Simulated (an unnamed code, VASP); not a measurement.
ZrSe2 in VASP and in the unnamed code

```
Zr Se
1.0
     3.78939    0.00000    0.00000
    -1.89469    3.28170    0.00000
     0.00000    0.00000    6.18068
Zr Se
1 2
Direct
  0.00000 0.00000 0.00000
  0.33333 0.66667 0.25375
  0.66667 0.33333 0.74625
```

Alike in both runs: task single point; functional PBE0; k mesh 6 × 6 × 4; no spin polarisation.

```csv
,VASP,unnamed code
version,VASP 6.6.1,unnamed code
potentials or method,"VASP PAW PBE potentials, release 64 (Zr_sv, Se)","plane waves, PAW"
plane-wave cutoff (eV),400,420
occupations,"gaussian, width 0.01 eV",fixed
valence electrons in the cell,24,44
```

The unnamed code gave:

* gap on the k mesh at the Fermi level (eV): 1.60
* pressure (GPa): 0.3
* traceless stress, the component that is largest in VASP (GPa): 0.34
* rms of the force components (eV/Å): 0.063

Question: Estimate VASP's values.

Answer: gap on the k mesh at the Fermi level (eV): 1.63; pressure (GPa): 0.1; traceless stress, the component that is largest in VASP (GPa): 0.34; rms of the force components (eV/Å): 0.070.

Atom by atom the forces differ by 0.007 eV/Å (rms over components). VASP's potentials hold 24 valence electrons a cell and the unnamed code's 44, so a difference there can come from the potentials and not from the codes. The unnamed code's warnings: stress exchange threshold loose, stress scf threshold loose.

Run times:

|  | VASP | unnamed code |
| --- | --- | --- |
| wall time | not given | 93 s |
| run on | 1 core | 2 threads |
| processor | Intel Xeon 6975P-C (Granite Rapids) | not recorded |
| launch command | `mpirun -np 1 vasp_std > vasp.out` | `dft run input.yaml --threads 2 --pin off --max-ram 2211MiB --backend cpu --events-out ev --progress --plain --runs-dir out` |

Each time is that of a single run on a host shared with other jobs, which can slow it. A time includes anything else that the run computed. The unnamed code was a development build. These times show the scale of the cost.
